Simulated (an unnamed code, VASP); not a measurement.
## Co: VASP beside the unnamed code

File INCAR:

```
  ALGO = Fast
  EDIFF = 1E-7
  ENCUT = 520
  GGA = PE
  ISIF = 2
  ISMEAR = 0
  ISPIN = 2
  LASPH = T
  LCHARG = T
  LELF = T
  LMAXMIX = 4
  LORBIT = 11
  LREAL = F
  LVHAR = T
  LWAVE = F
  MAGMOM = 1.88 1.88 1.88 1.88
  NBANDS = 30
  NELM = 150
  PREC = Accurate
  SIGMA = 0.1
```

The input KPOINTS:

```
k-points
0
Gamma
  24 24 8
```

POSCAR

```
Co
1.0
    2.3919312151      0.0000000000      0.0000000000
   -1.1959656075      2.0714731964      0.0000000000
    0.0000000000      0.0000000000      7.7695847605
Co
4
Direct
    0.0000000000      0.0000000000      0.0000000000
    0.3333333333      0.6666666667      0.2500000000
    0.0000000000      0.0000000000      0.5000000000
    0.6666666667      0.3333333333      0.7500000000
```

Input for the unnamed code:

```yaml
crystal:
  lattice:
    - [2.3919312151, 0.0, 0.0]
    - [-1.1959656075, 2.0714731964, 0.0]
    - [0.0, 0.0, 7.7695847605]
  atoms:
    - { symbol: Co, position: [0.0, 0.0, 0.0], spin: 1.88 }
    - { symbol: Co, position: [0.3333333333, 0.6666666667, 0.25], spin: 1.88 }
    - { symbol: Co, position: [0.0, 0.0, 0.5], spin: 1.88 }
    - { symbol: Co, position: [0.6666666667, 0.3333333333, 0.75], spin: 1.88 }
basis:
  ecutwfc: 420
kpoints:
  mp_grid: { grid: [24, 24, 8] }
hamiltonian:
  xc: pbe
scf:
  occupations: { method: gaussian, width: 0.1 }
output:
  forces: true
  stress: true
  eigenvalues: true
  populations: true
magnetization:
  spin_polarized: true
```

Change from the starting cell: equal strain along all axes, cell held, atoms relaxed: -4.0 %.

Alike in both runs: task single point; functional PBE; k mesh 24 × 24 × 8; occupations gaussian, width 0.1 eV; collinear spin.

|  | VASP | unnamed code |
| --- | --- | --- |
| version | VASP 6.6.1 | unnamed code |
| potentials or method | VASP PAW PBE potentials, release 64 (Co) | scalar-relativistic, plane waves, PAW |
| plane-wave cutoff (eV) | 520 | 420 |
| valence electrons in the cell | 36 | 68 |

VASP gave:

| Item | Value |
| --- | --- |
| gap on the k mesh at the Fermi level (eV) | none |
| pressure (GPa) | 33.6 |
| traceless stress, the component that is largest in VASP (GPa) | -0.52 |
| net moment per atom (μB) | 1.53 |
| size of the moment on the site where the two differ most (μB) | 1.54 |

Task: Which values does the unnamed code return?

Result: gap on the k mesh at the Fermi level (eV): none; pressure (GPa): 35.1; traceless stress, the component that is largest in VASP (GPa): -0.50; net moment per atom (μB): 1.54; size of the moment on the site where the two differ most (μB): 1.61.

Site moments also hang on the region over which each program counts them. A gap of «none» marks a metal or a gap that the smearing closes. Both programs put the cell under a high pressure, so it lies far from rest at this level. The functional is the same, so the differences come from potentials, cutoffs and numerics. VASP's potentials hold 36 valence electrons a cell and the unnamed code's 68, so a difference there can come from the potentials and not from the codes.

Cost of the runs:

|  | VASP | unnamed code |
| --- | --- | --- |
| wall time | not given | 55 s |
| run on | 1 core | 1 thread |
| processor | virtual AMD Turin | Intel Xeon 6975P-C (Granite Rapids) |
| launch command | `mpirun -np 1 vasp_std > vasp.out` | `dft run input.yaml --threads 1 --pin off --max-ram 2560MiB --backend cpu --events-out ev --progress --plain --runs-dir out` |

Each run was timed once on a host shared with other jobs, which can slow it. A time includes anything else that the run computed. The unnamed code was a development build.
